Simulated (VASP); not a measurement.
# MgRu4Br (F-43m) in VASP: settings compared

Aim: see how the results for MgRu4Br move with the level of theory and the settings. Levels: LDA, LDA+U. Tasks: single point.

Everything below comes from runs of VASP 6.6.1. Logs are shortened: lines on timing, memory, paths and dates and some standing lists are left out, and cuts for length are marked.

## 1. The cell of the first run

Symmetry: F-43m, No. 216, cubic system. The conventional cell has a = 7.253 Å, b = 7.253 Å, c = 7.253 Å, α = 90.00°, β = 90.00°, γ = 90.00°. Within 3.4 Å of Ru (site symmetry 3m) lie 6 Ru at 2.56 Å and 3 Mg at 3.01 Å and 3 Br at 3.01 Å. Within 4.0 Å of Mg (site symmetry -43m) lie 12 Ru at 3.01 Å and 4 Br at 3.14 Å. Within 4.0 Å of Br (site symmetry -43m) lie 12 Ru at 3.01 Å and 4 Mg at 3.14 Å.

## 2. Single point, LDA

Contents of INCAR:

```
  PREC = Accurate
  ENCUT = 600
  EDIFF = 1E-6
  ISMEAR = -1
  SIGMA = 0.1
  LREAL = F
  LASPH = T
  NELM = 120
  ALGO = Normal
  ISIF = 2
  LWAVE = F
  LCHARG = F
  NBANDS = 42
  GGA_COMPAT = F
```

Contents of KPOINTS:

```
Automatic mesh
0
Gamma
  4 4 4
```

Contents of POSCAR:

```
MgRu4Br
1.0
    0.0000000000      3.6262720000      3.6262720000
    3.6262720000      0.0000000000      3.6262720000
    3.6262720000      3.6262720000      0.0000000000
Ru Mg Br
4 1 1
Direct
    0.6250000000      0.6250000000      0.6250000000
    0.1250000000      0.6250000000      0.6250000000
    0.6250000000      0.6250000000      0.1250000000
    0.6250000000      0.1250000000      0.6250000000
    0.0000000000      0.0000000000      0.0000000000
    0.2500000000      0.2500000000      0.2500000000
```

Potentials or basis: VASP PAW LDA potentials, release 64 (Ru_pv, Mg, Br).

On the command line:

```console
$ cat potpaw_LDA.64/Ru_pv/POTCAR potpaw_LDA.64/Mg/POTCAR potpaw_LDA.64/Br/POTCAR > POTCAR
$ mpirun -np 1 vasp_std > vasp.out
```

OUTCAR:

```text
PREC = Accurate
   ENCUT = 600
   EDIFF = 1E-6
   ISMEAR = -1
   LREAL = F
   LASPH = T
   NELM = 120
   ISIF = 2

 ion  position               nearest neighbor table
   1  0.625  0.625  0.625-   2 2.56   3 2.56   4 2.56   3 2.56   4 2.56   2 2.56   6 3.01   5 3.01
                             6 3.01   5 3.01   6 3.01   5 3.01
   2  0.125  0.625  0.625-   1 2.56   3 2.56   4 2.56   1 2.56   3 2.56   4 2.56   5 3.01   6 3.01
                             5 3.01   5 3.01   6 3.01   6 3.01
   3  0.625  0.625  0.125-   1 2.56   1 2.56   2 2.56   4 2.56   4 2.56   2 2.56   6 3.01   5 3.01
                             6 3.01   5 3.01   6 3.01   5 3.01
   4  0.625  0.125  0.625-   1 2.56   3 2.56   1 2.56   2 2.56   3 2.56   2 2.56   5 3.01   6 3.01
                             5 3.01   6 3.01   6 3.01   5 3.01
   5  0.000  0.000  0.000-   1 3.01   3 3.01   4 3.01   1 3.01   2 3.01   3 3.01   1 3.01   2 3.01
                             4 3.01   2 3.01   3 3.01   4 3.01   6 3.14   6 3.14   6 3.14   6 3.14
   6  0.250  0.250  0.250-   2 3.01   3 3.01   4 3.01   1 3.01   2 3.01   4 3.01   1 3.01   2 3.01
                             3 3.01   1 3.01   3 3.01   4 3.01   5 3.14   5 3.14   5 3.14   5 3.14

  LATTYP: Found a face centered cubic cell.
 ALAT       =     7.2525440000

  Lattice vectors:

 A1 = (   0.0000000000,   3.6262720000,   3.6262720000)
 A2 = (   3.6262720000,   0.0000000000,   3.6262720000)
 A3 = (   3.6262720000,   3.6262720000,   0.0000000000)

Analysis of symmetry for initial positions (statically):
=====================================================================
 Subroutine PRICEL returns:
 Original cell was already a primitive cell.

 Routine SETGRP: Setting up the symmetry group for a
 face centered cubic supercell.

 Subroutine GETGRP returns: Found 24 space group operations
 (whereof 24 operations were pure point group operations)
 out of a pool of 48 trial point group operations.

The static configuration has the point symmetry T_d .

Analysis of symmetry for dynamics (positions and initial velocities):
=====================================================================
 Subroutine PRICEL returns:
 Original cell was already a primitive cell.

 Routine SETGRP: Setting up the symmetry group for a
 face centered cubic supercell.

 Subroutine GETGRP returns: Found 24 space group operations
 (whereof 24 operations were pure point group operations)
 out of a pool of 48 trial point group operations.

The dynamic configuration has the point symmetry T_d .

 Subroutine INISYM returns: Found 24 space group operations
 (whereof 24 operations are pure point group operations),
 and found     1 'primitive' translations

----------------------------------------------------------------------------------------

                                     Primitive cell

  volume of cell :      95.3699

  direct lattice vectors                    reciprocal lattice vectors
     0.000000000  3.626272000  3.626272000    -0.137882652  0.137882652  0.137882652
     3.626272000  0.000000000  3.626272000     0.137882652 -0.137882652  0.137882652
     3.626272000  3.626272000  0.000000000     0.137882652  0.137882652 -0.137882652

  length of vectors
     5.128323043  5.128323043  5.128323043     0.238819759  0.238819759  0.238819759

  position of ions in fractional coordinates (direct lattice)
     0.625000000  0.625000000  0.625000000
     0.125000000  0.625000000  0.625000000
     0.625000000  0.625000000  0.125000000
     0.625000000  0.125000000  0.625000000
     0.000000000  0.000000000  0.000000000
     0.250000000  0.250000000  0.250000000

  ion indices of the primitive-cell ions
   primitive index   ion index
                 1           1
                 2           2
                 3           3
                 4           4
                 5           5
                 6           6

----------------------------------------------------------------------------------------

 KPOINTS: Automatic mesh

Automatic generation of k-mesh.
 Grid dimensions read from file:
 generate k-points for:    4    4    4

 Generating k-lattice:

  Cartesian coordinates                     Fractional coordinates (reciprocal lattice)
    -0.034470663  0.034470663  0.034470663     0.250000000  0.000000000  0.000000000
     0.034470663 -0.034470663  0.034470663     0.000000000  0.250000000  0.000000000
     0.034470663  0.034470663 -0.034470663     0.000000000  0.000000000  0.250000000

  Length of vectors
     0.059704940  0.059704940  0.059704940

  Shift w.r.t. Gamma in fractional coordinates (k-lattice)
     0.000000000  0.000000000  0.000000000

 Subroutine IBZKPT returns following result:
 ===========================================

 Found      8 irreducible k-points:

 Following reciprocal coordinates:
            Coordinates               Weight
  0.000000  0.000000  0.000000      1.000000
  0.250000  0.000000  0.000000      8.000000
  0.500000  0.000000  0.000000      4.000000
  0.250000  0.250000  0.000000      6.000000
  0.500000  0.250000  0.000000     24.000000
 -0.250000  0.250000  0.000000     12.000000
  0.500000  0.500000  0.000000      3.000000
 -0.250000  0.500000  0.250000      6.000000
   k-points           NKPTS =      8   k-points in BZ     NKDIM =      8   number of bands    NBANDS=     42
   number of dos      NEDOS =    301   number of ions     NIONS =      6
   total plane-waves  NPLWV =  74088
   dimension x,y,z NGX =    42 NGY =   42 NGZ =   42
   dimension x,y,z NGXF=    84 NGYF=   84 NGZF=   84
   ions per type =               4   1   1
   NGX,Y,Z   is equivalent  to a cutoff of  13.62, 13.62, 13.62 a.u.
   NGXF,Y,Z  is equivalent  to a cutoff of  27.23, 27.23, 27.23 a.u.
 SYSTEM =  unknown system
   PREC   = accura    normal or accurate (medium, high low for compatibility)
   ISTART =      0    job   : 0-new  1-cont  2-samecut
   ICHARG =      2    charge: 1-file 2-atom 10-const
   ISPIN  =      1    spin polarized calculation?
   LNONCOLLINEAR =      F non collinear calculations
   LSORBIT =      F    spin-orbit coupling
   LASPH  =      T    aspherical Exc in radial PAW
   ENCUT  =  600.0 eV  44.10 Ry    6.64 a.u.  10.24 10.24 10.24*2*pi/ulx,y,z
   NELM   =    120;   NELMIN=  2; NELMDL= -5     # of ELM steps
   EDIFF  = 0.1E-05   stopping-criterion for ELM
   LREAL  =      F    real-space projection
   EDIFFG = 0.1E-04   stopping-criterion for IOM
   NSW    =      0    number of steps for IOM
   IBRION =     -1    ionic relax: 0-MD 1-quasi-New 2-CG
   NFREE  =      0    steps in history (QN), initial steepest desc. (CG)
   ISIF   =      2    stress and relaxation
   ISYM   =      2    0-nonsym 1-usesym 2-fastsym
   POTIM  = 0.5000    time-step for ionic-motion
   TEBEG  =    0.0;   TEEND  =   0.0 temperature during run
   PSTRESS=    0.0 pullay stress
   NELECT =      65.0000    total number of electrons
   NUPDOWN=      -1.0000    fix difference up-down
   EMIN   =  10.00;   EMAX   =-10.00  energy-range for DOS
   EFERMI =   0.00;   METHOD = LEGACY
   ISMEAR =    -1;   SIGMA  =   0.10  broadening in eV -4-tet -1-fermi 0-gaus
   EFERMI_NEDOS =   21; number of points for ismear=-14 and -15
   IALGO  =     38    algorithm
   IMIX   =      4    mixing-type and parameters
     AMIX     =   0.40;   BMIX     =  1.00
     AMIX_MAG =   1.60;   BMIX_MAG =  1.00
  volume/ion in A,a.u.               =      15.89       107.26
  Fermi-wavevector in a.u.,A,eV,Ry     =   1.440707  2.722541 28.240739  2.075636
  Thomas-Fermi vector in A             =   2.559421
   LORBIT       =      0    0 simple, 1 ext, 2 COOP (PROOUT), +10 PAW based schemes
   GGA     = CA    functional components
   LHFCALC =     F    Hartree Fock is set to
   AEXX    =    0.0000 exact exchange contribution
   IVDW    =     0    specifies the selected vdW correction
   LEPSILON=     F    determine dielectric tensor
   LRPA    =     F    only Hartree local field effects (RPA)
 non-spin polarized calculation
  energy-cutoff  :      600.00
  volume of cell :       95.37
 maximum number of plane-waves:      3218
 NGX is ok and might be reduce to    42

 number of electron      64.9999994 magnetization

 Free energy of the ion-electron system (eV)
  ---------------------------------------------------
  ext. energy  EPLUGINS =         0.00000000
  ---------------------------------------------------
  free energy    TOTEN  =       -42.18080664 eV

  energy without entropy =      -41.80713287  energy(sigma->0) =      -41.99396975

 E-fermi :   9.2730     XC(G=0): -12.5054

 val. band max:        9.2486911297   @ k =   0.0000   0.0000   0.0000
 cond. band min:       9.2897824530   @ k =   0.5000   0.2500   0.0000
 fundamental gap:      0.0410913233
 Fermi energy:         9.2729792453

 k-point     1 :       0.0000    0.0000    0.0000
  band No.  band energies     occupation
      1     -34.3761      2.00000
      2     -33.5781      2.00000
      3     -33.5781      2.00000
      4     -33.5781      2.00000
      5     -33.2916      2.00000
      6     -33.2916      2.00000
[... 34 lines left out ...]
     41      12.1298      0.00000
     42      12.7837      0.00000

 k-point     2 :       0.2500    0.0000    0.0000
  band No.  band energies     occupation
      1     -34.2603      2.00000
      2     -33.5561      2.00000
      3     -33.5288      2.00000
      4     -33.5288      2.00000
      5     -33.2575      2.00000
      6     -33.2575      2.00000
[... 34 lines left out ...]
     41      12.5642      0.00000
     42      14.7742      0.00000

 k-point     3 :       0.5000    0.0000    0.0000
  band No.  band energies     occupation
      1     -34.1207      2.00000
      2     -33.4851      2.00000
      3     -33.4816      2.00000
      4     -33.4816      2.00000
      5     -33.2298      2.00000
      6     -33.1173      2.00000
[... 177 lines left out ...]
      4     -33.2694      2.00000
      5     -33.2238      2.00000
      6     -33.2231      2.00000
[... 34 lines left out ...]
     41      14.5168      0.00000
     42      14.5168      0.00000

 k-point     8 :      -0.2500    0.5000    0.2500
  band No.  band energies     occupation
      1     -33.8347      2.00000
      2     -33.8300      2.00000
      3     -33.3587      2.00000
      4     -33.3568      2.00000
      5     -33.2048      2.00000
      6     -33.2019      2.00000
[... 34 lines left out ...]
     41      14.2608      0.00000
     42      15.9485      0.00000

------------------------ aborting loop because EDIFF is reached ----------------------------------------

  FORCE on cell =-STRESS in cart. coord.  units (eV):
  Direction    XX          YY          ZZ          XY          YZ          ZX
  --------------------------------------------------------------------------------------
  -------------------------------------------------------------------------------------
  Total       -1.6535712     -1.6535712     -1.6535712     -0.0000000     -0.0000000     -0.0000000
  in kB      -27.7793674    -27.7793674    -27.7793674     -0.0000000     -0.0000000     -0.0000000
  external PRESSURE =     -27.7793674 kB  Pullay stress =       0.0000000 kB

 VOLUME and BASIS-vectors are now :
 -----------------------------------------------------------------------------
  energy-cutoff  :      600.00
  volume of cell :       95.37
      direct lattice vectors                 reciprocal lattice vectors
     0.000000000  3.626272000  3.626272000    -0.137882652  0.137882652  0.137882652
     3.626272000  0.000000000  3.626272000     0.137882652 -0.137882652  0.137882652
     3.626272000  3.626272000  0.000000000     0.137882652  0.137882652 -0.137882652

 POSITION                                       TOTAL-FORCE (eV/Angst)
 -----------------------------------------------------------------------------------
      4.53284      4.53284      4.53284        -0.146158     -0.146158     -0.146158
      4.53284      2.71970      2.71970        -0.146158      0.146158      0.146158
      2.71970      2.71970      4.53284         0.146158      0.146158     -0.146158
      2.71970      4.53284      2.71970         0.146158     -0.146158      0.146158
      0.00000      0.00000      0.00000        -0.000000     -0.000000     -0.000000
      1.81314      1.81314      1.81314        -0.000000     -0.000000     -0.000000
 -----------------------------------------------------------------------------------
    total drift:                               -0.000000     -0.000000      0.000000

  FREE ENERGIE OF THE ION-ELECTRON SYSTEM (eV)
  ---------------------------------------------------
  free  energy   TOTEN  =       -42.1808066377 eV

  energy  without entropy=      -41.8071328697  energy(sigma->0) =      -41.99396975
```

Run time: 31 s. Hardware: 1 thread of Intel Xeon (Emerald Rapids), shared host; peak memory 0.23 GiB.

Results:

* Free energy: -42.1808 eV
* Pressure: -2.8 GPa
* Band gap on the k mesh: zero (an odd number of electrons rules out a gap without spin polarisation)

Caveat: the k points lie up to 0.38 Å⁻¹ apart, too coarse for converged energies and pressures of a metal.

## 3. Single point, LDA+U

Contents of INCAR:

```
  PREC = Accurate
  ENCUT = 600
  EDIFF = 1E-6
  ISMEAR = -1
  SIGMA = 0.1
  LREAL = False
  LASPH = True
  NELM = 200
  ALGO = Normal
  ISIF = 2
  LWAVE = False
  LCHARG = False
  LMAXMIX = 4
  LDAU = True
  LDAUTYPE = 2
  LDAUL = 2 -1 -1
  LDAUU = 3 0 0
  LDAUJ = 0 0 0
  LDAUPRINT = 1
  GGA = CA
  NBANDS = 42
  GGA_COMPAT = False
```

Contents of KPOINTS:

```
regular mesh
0
Gamma
  4 4 4
```

POSCAR is that of step 2.

Potentials or basis: VASP PAW LDA potentials, release 64 (Ru_pv, Mg, Br).

On the command line:

```console
$ cat potpaw_LDA.64/Ru_pv/POTCAR potpaw_LDA.64/Mg/POTCAR potpaw_LDA.64/Br/POTCAR > POTCAR
$ mpirun -np 1 vasp_std > vasp.out
```

Wall time 40 s (1 thread of Intel Xeon (Emerald Rapids), shared host); peak memory 0.23 GiB.

Results (log left out):

```
Free energy            : -28.0798 eV
Pressure               : -5.2 GPa
Band gap on the k mesh : zero (an odd number of electrons rules out a gap without spin polarisation)
```

Levels at points of the mesh, in eV from the Fermi level:
| k point | band 29 | band 30 | band 31 | band 32 | band 33 | band 34 | band 35 | band 36 |
| --- | --- | --- | --- | --- | --- | --- | --- | --- |
| (0.00, 0.00, 0.00) | -0.09 | 0.01 | 0.01 | 0.01 | 0.16 | 0.16 | 2.79 | 2.79 |
| (0.50, 0.00, 0.00) | -1.79 | -0.65 | -0.65 | -0.20 | -0.05 | -0.05 | 0.05 | 0.34 |
| (0.50, 0.50, 0.00) | -1.76 | -1.73 | -1.73 | -0.13 | -0.13 | 0.15 | 0.18 | 0.63 |

Eigenvalues of the final occupation matrices:
```tsv
site	spin	trace	eigenvalues
site 1 d	1	3.11	0.59 0.59 0.59 0.67 0.67
site 1 d	2	3.11	0.59 0.59 0.59 0.67 0.67
site 2 d	1	3.11	0.59 0.59 0.59 0.67 0.67
site 2 d	2	3.11	0.59 0.59 0.59 0.67 0.67
site 3 d	1	3.11	0.59 0.59 0.59 0.67 0.67
site 3 d	2	3.11	0.59 0.59 0.59 0.67 0.67
site 4 d	1	3.11	0.59 0.59 0.59 0.67 0.67
site 4 d	2	3.11	0.59 0.59 0.59 0.67 0.67
```

Caveat: the k points lie up to 0.38 Å⁻¹ apart, too coarse for converged energies and pressures of a metal; U without spin polarisation on a metal has little footing.

(Continued in part 2 of 2.)

The gap in the log of VASP goes by the Fermi energy; the results here count the filled bands.